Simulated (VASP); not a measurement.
**CsI: single point with PBE**

CsI:

```
CELL_PARAMETERS angstrom
0.00000 3.96911 3.96911
3.96911 0.00000 3.96911
3.96911 3.96911 0.00000
ATOMIC_POSITIONS crystal
Cs 0.00000 0.00000 0.00000
I 0.50000 0.50000 0.50000
```

| Item | Value |
| --- | --- |
| Program | VASP 6.6.1 |
| Task | single point |
| Functional | PBE |
| Potentials or basis | VASP PAW PBE potentials, release 64 (Cs_sv, I) |
| Cutoff | 500 eV |
| k mesh | 6 × 6 × 6 |
| Occupations | fermi-dirac, width 0.03 eV |
| Spin | no spin polarisation |

```json
{
  "Pressure": "-0.2 GPa",
  "Band gap on the k mesh": "3.80 eV"
}
```

Levels at points of the mesh, in eV from the valence-band top:
```
           k point  band 6  band 7  band 8  band 9  band 10  band 11
(0.00, 0.00, 0.00)    0.00    0.00    0.00    3.80     5.66     5.66
(0.50, 0.00, 0.00)   -0.70   -0.29   -0.29    5.77     6.21     7.23
(0.50, 0.50, 0.00)   -0.29   -0.10   -0.10    4.53     5.72     6.90
```

Run time: 26 s on 1 thread of AMD EPYC 7R43 64-Core Processor (Zen 3), with other jobs on the host, peak memory 0.23 GiB.

Caveat: spin-orbit coupling is left out, which moves the levels of the heavy elements. A k mesh can miss the band edges.
